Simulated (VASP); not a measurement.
# Sb in VASP: notebook

The runs below take Sb through single point, with PBEsol.

All numbers are computed with VASP 6.6.1; they aren't measurements. Logs are shortened: lines on timing, memory, paths and dates and some standing lists are left out, and cuts for length are marked.

### Step 1. The cell of the first run

The cell holds a sheet with vacuum, 2 atoms: a = 4.080 Å, b = 4.080 Å, c = 15.650 Å, α = 90.00°, β = 90.00°, γ = 120.00°.

### Step 2. Single point, PBEsol

The input, INCAR:

```
SYSTEM = Sb
PREC     = Accurate       ! precision mode
ENCUT    = 400            ! plane-wave cutoff, eV
EDIFF    = 1E-6           ! SCF threshold, eV
ISMEAR   = 0              ! smearing method
SIGMA    = 0.03           ! smearing width, eV
LREAL    = .False.        ! projectors in reciprocal space
LASPH    = .True.         ! aspherical terms in the spheres
NELM     = 120            ! most SCF steps
ALGO     = Normal         ! electronic algorithm
ISIF     = 2              ! what is computed and relaxed
LWAVE    = .False.        ! write WAVECAR
LCHARG   = .False.        ! write CHGCAR
LDIPOL   = .True.       
IDIPOL   = 3            
DIPOL    = 0.5 0.5 0.500
GGA      = PS             ! functional
NBANDS   = 12             ! bands
GGA_COMPAT= .False.      
NELMDL   = -8
```

The input, KPOINTS:

```
regular mesh
0
Gamma
  12 12 1
  0 0 0
```

The input, POSCAR:

```
Sb
1.0
    4.0800000000      0.0000000000      0.0000000000
   -2.0400000000      3.5333836474      0.0000000000
    0.0000000000      0.0000000000     15.6500000000
Sb
2
Direct
    0.3333330000      0.6666670000      0.4472843450
    0.6666670000      0.3333330000      0.5527156550
```

Potentials or basis: VASP PAW PBE potentials, release 64 (Sb).

Launch:

```sh
> cat potpaw_PBE.64/Sb/POTCAR > POTCAR
> mpirun -np 1 vasp_std > vasp.out
```

OUTCAR:

```text
SYSTEM = Sb
   PREC = Accurate
   ENCUT = 400
   EDIFF = 1E-6
   ISMEAR = 0
   LREAL = .False.
   LASPH = .True.
   NELM = 120
   ISIF = 2
   GGA = PS
   NELMDL = -8

 ion  position               nearest neighbor table
   1  0.333  0.667  0.447-   2 2.88   2 2.88   2 2.88
   2  0.667  0.333  0.553-   1 2.88   1 2.88   1 2.88

  LATTYP: Found a hexagonal cell.
 ALAT       =     4.0800000000
 C/A-ratio  =     3.8357843137

  Lattice vectors:

 A1 = (   4.0800000000,   0.0000000000,   0.0000000000)
 A2 = (  -2.0400000000,   3.5333836474,   0.0000000000)
 A3 = (   0.0000000000,   0.0000000000,  15.6500000000)

Analysis of symmetry for initial positions (statically):
=====================================================================
 Subroutine PRICEL returns:
 Original cell was already a primitive cell.

 Routine SETGRP: Setting up the symmetry group for a
 hexagonal supercell.

 Subroutine GETGRP returns: Found 12 space group operations
 (whereof 12 operations were pure point group operations)
 out of a pool of 24 trial point group operations.

The static configuration has the point symmetry D_3d.

Analysis of symmetry for dynamics (positions and initial velocities):
=====================================================================
 Subroutine PRICEL returns:
 Original cell was already a primitive cell.

 Routine SETGRP: Setting up the symmetry group for a
 hexagonal supercell.

 Subroutine GETGRP returns: Found 12 space group operations
 (whereof 12 operations were pure point group operations)
 out of a pool of 24 trial point group operations.

The dynamic configuration has the point symmetry D_3d.

 Subroutine INISYM returns: Found 12 space group operations
 (whereof 12 operations are pure point group operations),
 and found     1 'primitive' translations

----------------------------------------------------------------------------------------

                                     Primitive cell

  volume of cell :     225.6136

  direct lattice vectors                    reciprocal lattice vectors
     4.080000000  0.000000000  0.000000000     0.245098039  0.141507419  0.000000000
    -2.040000000  3.533383647  0.000000000     0.000000000  0.283014838  0.000000000
     0.000000000  0.000000000 15.650000000     0.000000000  0.000000000  0.063897764

  length of vectors
[... 90 lines left out ...]
   EFERMI =   0.00;   METHOD = LEGACY
   ISMEAR =     0;   SIGMA  =   0.03  broadening in eV -4-tet -1-fermi 0-gaus
   EFERMI_NEDOS =   21; number of points for ismear=-14 and -15
   IALGO  =     38    algorithm
   IMIX   =      4    mixing-type and parameters
     AMIX     =   0.40;   BMIX     =  1.00
     AMIX_MAG =   1.60;   BMIX_MAG =  1.00
  volume/ion in A,a.u.               =     112.81       761.26
  Fermi-wavevector in a.u.,A,eV,Ry     =   0.579366  1.094843  4.567000  0.335665
  Thomas-Fermi vector in A             =   1.623044
   LORBIT       =      0    0 simple, 1 ext, 2 COOP (PROOUT), +10 PAW based schemes
   GGA     = PS    functional components
   LHFCALC =     F    Hartree Fock is set to
   AEXX    =    0.0000 exact exchange contribution
   IVDW    =     0    specifies the selected vdW correction
   LEPSILON=     F    determine dielectric tensor
   LRPA    =     F    only Hartree local field effects (RPA)
 non-spin polarized calculation
 Gauss-broadening in eV      SIGMA  =   0.03
  energy-cutoff  :      400.00
  volume of cell :      225.61
 maximum number of plane-waves:      4137
 NGX is ok and might be reduce to    28

 dipolmoment           0.000000      0.000000     -0.000000 electrons x Angstroem

 number of electron      10.0000001 magnetization

 dipolmoment           0.000000      0.000000      0.000000 electrons x Angstroem

 Free energy of the ion-electron system (eV)
  ---------------------------------------------------
  ext. energy  EPLUGINS =         0.00000000
  ---------------------------------------------------
  free energy    TOTEN  =        -8.73026502 eV

  energy without entropy =       -8.73026502  energy(sigma->0) =       -8.73026502

 E-fermi :  -1.6008     XC(G=0):  -3.4582

 val. band max:       -1.7770610039   @ k =   0.0000   0.0000   0.0000
 cond. band min:      -0.6067596807   @ k =   0.3333   0.0000   0.0000
 fundamental gap:      1.1703013231
 Fermi energy:        -1.6007636689

 k-point     1 :       0.0000    0.0000    0.0000
  band No.  band energies     occupation
      1     -13.2466      2.00000
      2      -8.2040      2.00000
      3      -2.5033      2.00000
      4      -1.7771      2.00000
      5      -1.7771      2.00000
      6      -0.2015      0.00000
      7       1.0047      0.00000
      8       1.0048      0.00000
      9       2.6480      0.00000
     10       2.6967      0.00000
     11       4.2191      0.00000
     12       5.0994      0.00000
[... 256 lines left out ...]
 k-point    19 :       0.3333    0.3333    0.0000
  band No.  band energies     occupation
      1     -10.3614      2.00000
      2     -10.3614      2.00000
      3      -5.4505      2.00000
      4      -3.6723      2.00000
      5      -3.6722      2.00000
      6      -0.4299      0.00000
      7       1.7402      0.00000
      8       1.7402      0.00000
      9       4.7936      0.00000
     10       5.5449      0.00000
     11       5.5449      0.00000
     12       5.9531      0.00000

------------------------ aborting loop because EDIFF is reached ----------------------------------------

 vacuum level on the upper side and lower side of the slab       (xc-potential included)        -0.217        -0.217

  FORCE on cell =-STRESS in cart. coord.  units (eV):
  Direction    XX          YY          ZZ          XY          YZ          ZX
  --------------------------------------------------------------------------------------
  -------------------------------------------------------------------------------------
  Total       -0.4662236     -0.4662236     -0.2696317      0.0000000      0.0000000      0.0000000
  in kB       -3.3108505     -3.3108505     -1.9147683      0.0000000      0.0000000      0.0000000
  external PRESSURE =      -2.8454897 kB  Pullay stress =       0.0000000 kB

 VOLUME and BASIS-vectors are now :
 -----------------------------------------------------------------------------
  energy-cutoff  :      400.00
  volume of cell :      225.61
      direct lattice vectors                 reciprocal lattice vectors
     4.080000000  0.000000000  0.000000000     0.245098039  0.141507419  0.000000000
    -2.040000000  3.533383647  0.000000000     0.000000000  0.283014838  0.000000000
     0.000000000  0.000000000 15.650000000     0.000000000  0.000000000  0.063897764

 POSITION                                       TOTAL-FORCE (eV/Angst)
 -----------------------------------------------------------------------------------
     -0.00000      2.35559      7.00000         0.000000     -0.000000      0.160418
      2.04000      1.17779      8.65000        -0.000000      0.000000     -0.160418
 -----------------------------------------------------------------------------------
    total drift:                                0.000000     -0.000000      0.000000

  FREE ENERGIE OF THE ION-ELECTRON SYSTEM (eV)
  ---------------------------------------------------
  free  energy   TOTEN  =        -8.7302650233 eV

  energy  without entropy=       -8.7302650233  energy(sigma->0) =       -8.73026502

 vacuum level on the upper side and lower side of the slab         2.908         2.908
```

OSZICAR:

```text
N       E                     dE             d eps       ncg     rms          rms(c)
DAV:   1     0.448378516401E+02    0.44838E+02   -0.25305E+03   456   0.451E+02
DAV:   2    -0.496472660369E+01   -0.49803E+02   -0.46232E+02   672   0.845E+01
DAV:   3    -0.871807714542E+01   -0.37534E+01   -0.37398E+01   636   0.283E+01
DAV:   4    -0.879409342906E+01   -0.76016E-01   -0.76008E-01   568   0.494E+00
DAV:   5    -0.879730747269E+01   -0.32140E-02   -0.32140E-02   608   0.115E+00
DAV:   6    -0.879750350792E+01   -0.19604E-03   -0.19604E-03   664   0.245E-01
DAV:   7    -0.879751130738E+01   -0.77995E-05   -0.77995E-05   620   0.390E-02
DAV:   8    -0.879751144480E+01   -0.13742E-06   -0.13738E-06   512   0.456E-03    0.287E+00
DAV:   9    -0.875638950923E+01    0.41122E-01   -0.15362E-02   528   0.544E-01    0.176E+00
DAV:  10    -0.873016549624E+01    0.26224E-01   -0.38597E-02   556   0.891E-01    0.100E-01
DAV:  11    -0.873028726004E+01   -0.12176E-03   -0.22833E-03   544   0.240E-01    0.313E-02
DAV:  12    -0.873012270542E+01    0.16455E-03   -0.25669E-04   588   0.783E-02    0.215E-02
DAV:  13    -0.872997710676E+01    0.14560E-03   -0.16899E-04   540   0.506E-02    0.150E-02
DAV:  14    -0.872995477538E+01    0.22331E-04   -0.20096E-05   524   0.185E-02    0.722E-03
DAV:  15    -0.873009622914E+01   -0.14145E-03   -0.30532E-05   540   0.247E-02    0.370E-03
DAV:  16    -0.873020032858E+01   -0.10410E-03   -0.16913E-06   536   0.658E-03    0.145E-03
DAV:  17    -0.873023836757E+01   -0.38039E-04   -0.74859E-07   596   0.367E-03    0.117E-03
DAV:  18    -0.873026473765E+01   -0.26370E-04   -0.19429E-06   504   0.376E-03    0.338E-04
DAV:  19    -0.873026502333E+01   -0.28569E-06   -0.70502E-09   468   0.347E-04
   1 F= -.87302650E+01 E0= -.87302650E+01  d E =-.234390E-18
```

stdout:

```text
POSCAR found type information on POSCAR Sb
 POSCAR found :  1 types and       2 ions
 scaLAPACK will be used
 -----------------------------------------------------------------------------
|                                                                             |
|                                                                             |
|     You enforced a specific xc type in the INCAR file but a different       |
|     I HOPE YOU KNOW WHAT YOU ARE DOING!                                     |
|                                                                             |
 -----------------------------------------------------------------------------

 LDA part: xc-table for (Slater+PW92), standard interpolation
 POSCAR, INCAR and KPOINTS ok, starting setup
 FFT: planning ... GRIDC
 FFT: planning ... GRID_SOFT
 FFT: planning ... GRID
 WAVECAR not read
 entering main loop
```

It took 44 s on 1 thread of Intel Xeon 8481C, shared host; peak memory 0.26 GiB.

Results:

| Quantity | Value |
| --- | --- |
| Free energy | -8.7303 eV |
| Largest force | 0.160 eV/Å |
| Band gap on the k mesh | 1.17 eV (least direct gap 1.58 eV) |

Forces in eV/Å, atoms in the order of the input:
```
Sb   0.000  0.000  0.160
Sb   0.000  0.000 -0.160
```

Caveat: the PAW data sets were made with another functional, which shifts forces and pressure a little; spin-orbit coupling is left out, which moves the levels of the heavy elements.

### Step 3. Single point, PBEsol

This run uses another cell than the first one.

The input, INCAR:

```
SYSTEM = Sb
  PREC = Accurate
  ENCUT = 400
  EDIFF = 1E-6
  ISMEAR = 0
  SIGMA = 0.03
  LREAL = .FALSE.
  LASPH = .TRUE.
  NELM = 120
  ALGO = Normal
  ISIF = 2
  LWAVE = .FALSE.
  LCHARG = .FALSE.
  LDIPOL = .TRUE.
  IDIPOL = 3
  DIPOL = 0.5 0.5 0.289
  GGA = PS
  NBANDS = 12
  GGA_COMPAT = .FALSE.
  NELMDL = -8
```

The input, KPOINTS:

```
Automatic mesh
0
G
  12 12 1
  0 0 0
```

The input, POSCAR:

```
Sb
1.0
    4.0418344251      0.0000000000      0.0000000000
   -2.0209172125      3.5003312900      0.0000000000
    0.0000000000      0.0000000000     27.1000000030
Sb
2
Direct
    0.3333333333      0.6666666667      0.2585835374
    0.6666666667      0.3333333333      0.3189072375
```

Potentials or basis: VASP PAW PBE potentials, release 64 (Sb).

Launch:

```sh
> cat potpaw_PBE.64/Sb/POTCAR > POTCAR
> mpirun -np 1 vasp_std > vasp.out
```

OUTCAR:

```text
SYSTEM = Sb
   PREC = Accurate
   ENCUT = 400
   EDIFF = 1E-6
   ISMEAR = 0
   LREAL = .FALSE.
   LASPH = .TRUE.
   NELM = 120
   ISIF = 2
   GGA = PS
   NELMDL = -8

 ion  position               nearest neighbor table
   1  0.333  0.667  0.259-   2 2.85   2 2.85   2 2.85
   2  0.667  0.333  0.319-   1 2.85   1 2.85   1 2.85

  LATTYP: Found a hexagonal cell.
 ALAT       =     4.0418344251
 C/A-ratio  =     6.7048763390

  Lattice vectors:

 A1 = (   4.0418344251,   0.0000000000,   0.0000000000)
 A2 = (  -2.0209172125,   3.5003312900,   0.0000000000)
 A3 = (   0.0000000000,   0.0000000000,  27.1000000030)

Analysis of symmetry for initial positions (statically):
=====================================================================
 Subroutine PRICEL returns:
 Original cell was already a primitive cell.

 Routine SETGRP: Setting up the symmetry group for a
 hexagonal supercell.

 Subroutine GETGRP returns: Found 12 space group operations
 (whereof  6 operations were pure point group operations)
 out of a pool of 24 trial point group operations.

[... 181 lines left out ...]
      8      -0.1834      0.00000
      9       1.2839      0.00000
     10       1.5623      0.00000
     11       1.9524      0.00000
     12       2.2185      0.00000
[... 256 lines left out ...]
 k-point    19 :       0.3333    0.3333    0.0000
  band No.  band energies     occupation
      1     -11.6814      2.00000
      2     -11.6814      2.00000
      3      -6.8362      2.00000
      4      -4.9589      2.00000
      5      -4.9589      2.00000
      6      -1.7018      0.00000
      7       0.5617      0.00000
      8       0.5617      0.00000
      9       3.5650      0.00000
     10       4.3779      0.00000
     11       4.3779      0.00000
     12       4.7648      0.00000

------------------------ aborting loop because EDIFF is reached ----------------------------------------

 vacuum level on the upper side and lower side of the slab       (xc-potential included)        -0.006        -0.006

  FORCE on cell =-STRESS in cart. coord.  units (eV):
  Direction    XX          YY          ZZ          XY          YZ          ZX
  --------------------------------------------------------------------------------------
  -------------------------------------------------------------------------------------
  Total        0.0832336      0.0832336      0.1908807      0.0000000      0.0000000      0.0000000
  in kB        0.3478183      0.3478183      0.7976559      0.0000000      0.0000000      0.0000000
  external PRESSURE =       0.4977641 kB  Pullay stress =       0.0000000 kB

 VOLUME and BASIS-vectors are now :
 -----------------------------------------------------------------------------
  energy-cutoff  :      400.00
  volume of cell :      383.40
      direct lattice vectors                 reciprocal lattice vectors
     4.041834425  0.000000000  0.000000000     0.247412411  0.142843622  0.000000000
    -2.020917213  3.500331290  0.000000000     0.000000000  0.285687244  0.000000000
     0.000000000  0.000000000 27.100000003     0.000000000  0.000000000  0.036900369

 POSITION                                       TOTAL-FORCE (eV/Angst)
 -----------------------------------------------------------------------------------
     -0.00000      2.33355      7.00761        -0.000000      0.000000     -0.120146
      2.02092      1.16678      8.64239         0.000000     -0.000000      0.120146
 -----------------------------------------------------------------------------------
    total drift:                               -0.000000      0.000000     -0.000004

  FREE ENERGIE OF THE ION-ELECTRON SYSTEM (eV)
  ---------------------------------------------------
  free  energy   TOTEN  =        -8.7339918111 eV

  energy  without entropy=       -8.7339918111  energy(sigma->0) =       -8.73399181

 vacuum level on the upper side and lower side of the slab         1.782         1.781
```

Run time: 70 s. Hardware: 1 thread of Intel Xeon 8481C, shared host; peak memory 0.35 GiB.

Results:

| Item | Value |
| --- | --- |
| Free energy | -8.7340 eV |
| Largest force | 0.120 eV/Å |
| Band gap on the k mesh | 1.16 eV (least direct gap 1.66 eV) |

Forces on the atoms (eV/Å):
```
Sb   0.000  0.000 -0.120
Sb   0.000  0.000  0.120
```

Levels at points of the mesh, in eV from the valence-band top:
```csv
k point,band 1,band 2,band 3,band 4,band 5,band 6,band 7,band 8,band 9,band 10
"(0.00, 0.00, 0.00)",-11.66,-6.44,-0.77,0.00,0.00,1.66,2.84,2.84,4.30,4.58
"(0.50, 0.00, 0.00)",-9.60,-7.95,-3.15,-1.67,-1.63,1.53,2.34,3.60,4.96,6.89
```

Caveat: the PAW data sets were made with another functional, which shifts forces and pressure a little; spin-orbit coupling is left out, which moves the levels of the heavy elements.
